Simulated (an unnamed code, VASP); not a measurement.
# MgSe: VASP beside the unnamed code

Contents of INCAR:

```
  PREC = Accurate
  ENCUT = 520
  EDIFF = 1E-8
  ISMEAR = -1
  SIGMA = 0.01
  LREAL = False
  LASPH = True
  NELM = 120
  ALGO = Normal
  ISIF = 2
  LWAVE = False
  LCHARG = False
  GGA = PE
  LEFG = True
  NBANDS = 16
  GGA_COMPAT = False
```

The input KPOINTS:

```
regular mesh
0
Gamma
  7 7 4
```

File POSCAR:

```
MgSe
1.0
    4.2494247646      0.0000000000      0.0000000000
   -2.1247123823      3.6801097976      0.0000000000
    0.0000000000      0.0000000000      6.8618629723
Mg Se
2 2
Direct
    0.6666666667      0.3333333333      0.4983122400
    0.3333333333      0.6666666667      0.9983122400
    0.6666666667      0.3333333333      0.8766877600
    0.3333333333      0.6666666667      0.3766877600
```

Input for the unnamed code:

```yaml
crystal:
  lattice:
    - [4.2494247646, 0.0, 0.0]
    - [-2.1247123823, 3.6801097976, 0.0]
    - [0.0, 0.0, 6.8618629723]
  atoms:
    - { symbol: Mg, position: [0.6666666667, 0.3333333333, 0.49831224] }
    - { symbol: Mg, position: [0.3333333333, 0.6666666667, 0.99831224] }
    - { symbol: Se, position: [0.6666666667, 0.3333333333, 0.87668776] }
    - { symbol: Se, position: [0.3333333333, 0.6666666667, 0.37668776] }
kpoints:
  mp_grid: { grid: [7, 7, 4] }
scf:
  occupations: { method: fermi_dirac, width: 0.01 }
hamiltonian:
  xc: pbe
  pseudopotentials: { kind: paw }
output:
  forces: true
  stress: true
  eigenvalues: true
  efg: { contact_densities: true }
```

Change from the starting cell: volume scaled by 1.02, PAW files.

Alike in both runs: task electric field gradients; functional PBE; k mesh 7 × 7 × 4; occupations fermi-dirac, width 0.01 eV; no spin polarisation.

|  | VASP | unnamed code |
| --- | --- | --- |
| version | VASP 6.6.1 | unnamed code |
| potentials or method | VASP PAW PBE potentials, release 64 (Mg, Se) | PAW with the unnamed code's default frozen-core files, scalar-relativistic |
| plane-wave cutoff (eV) | 520 | 420 |
| valence electrons in the cell | 16 | 52 |

VASP gave:

| Property | Result |
| --- | --- |
| gap on the k mesh at the Fermi level (eV) | 2.57 |
| pressure (GPa) | 0.1 |
| rms of the force components (eV/Å) | 0.005 |
| size of Vzz on the site where it differs most (V/Å²) | 0.8 |

**Question.** Which values does the unnamed code return?

**Answer.** gap on the k mesh at the Fermi level (eV): 2.58; pressure (GPa): 0.2; rms of the force components (eV/Å): 0.005; size of Vzz on the site where it differs most (V/Å²): 0.8.

Atom by atom the forces differ by 0.000 eV/Å (rms over components). With one functional, cell and mesh, what is left measures potentials, basis and numerics. VASP's potentials hold 16 valence electrons a cell and the unnamed code's 52, so a difference there can come from the potentials and not from the codes.

Run times:

- unnamed code: 6.6 s of wall time on 1 thread of an Intel Xeon Platinum 8488C (Sapphire Rapids), started by `dft run input.yaml --threads 1 --pin off --max-ram 6144MiB --backend cpu --events-out ev --progress --plain --runs-dir out`.

Each time is that of a single run on a shared host, so it is rough. A run may also have computed things that aren't shown. The unnamed code was a development build.
